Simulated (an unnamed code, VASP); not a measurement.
# AlO2 in VASP and in the unnamed code

```
CELL_PARAMETERS angstrom
2.88334 1.66469 2.35579
-2.88334 1.66469 2.35579
0.00000 -3.32939 2.35579
ATOMIC_POSITIONS crystal
Al 0.75054 0.75054 0.75054
Al 0.25040 0.25040 0.25040
O 0.50044 0.00041 0.50044
O 0.50044 0.50044 0.00041
O 0.00041 0.50044 0.50044
O 0.00047 0.00047 0.00047
```

Alike in both runs: functional PBE; k mesh 6 × 6 × 6; occupations gaussian, width 0.1 eV; no spin polarisation.

The unnamed code relaxed the structure, and its values are those at the end. VASP's run is a single point on that final structure, the one shown.

|  | VASP | unnamed code |
| --- | --- | --- |
| version | VASP 6.6.1 | unnamed code |
| potentials or method | VASP PAW PBE potentials, release 64 (Al, O), cutoff 520 eV | scalar-relativistic, plane waves, PAW |
| valence electrons in the cell | 30 | 30 |

The unnamed code gave:

```
gap on the k mesh at the Fermi level (eV) : none
pressure (GPa)                            : 0.1
```

**Question.** Which values does VASP return?

**Answer.** gap on the k mesh at the Fermi level (eV): none; pressure (GPa): -0.1.

A gap of «none» marks a metal or a gap that the smearing closes. With one functional, cell and mesh, what is left measures potentials, basis and numerics.

Run times:

|  | VASP | unnamed code |
| --- | --- | --- |
| wall time | not given | 45 s |
| run on | 1 core | 1 thread |
| processor | Intel Xeon Platinum 8488C (Sapphire Rapids) | Intel Xeon 6975P-C (Granite Rapids) |
| launch command | `mpirun -np 1 vasp_std > vasp.out` | `dft run input.yaml --threads 1 --pin off --max-ram 2560MiB --backend cpu --events-out ev --progress --plain --runs-dir out` |

Each time is that of a single run on a shared host, so it is rough. The unnamed code's time covers its whole relaxation, of 19 steps. The unnamed code was a development build.
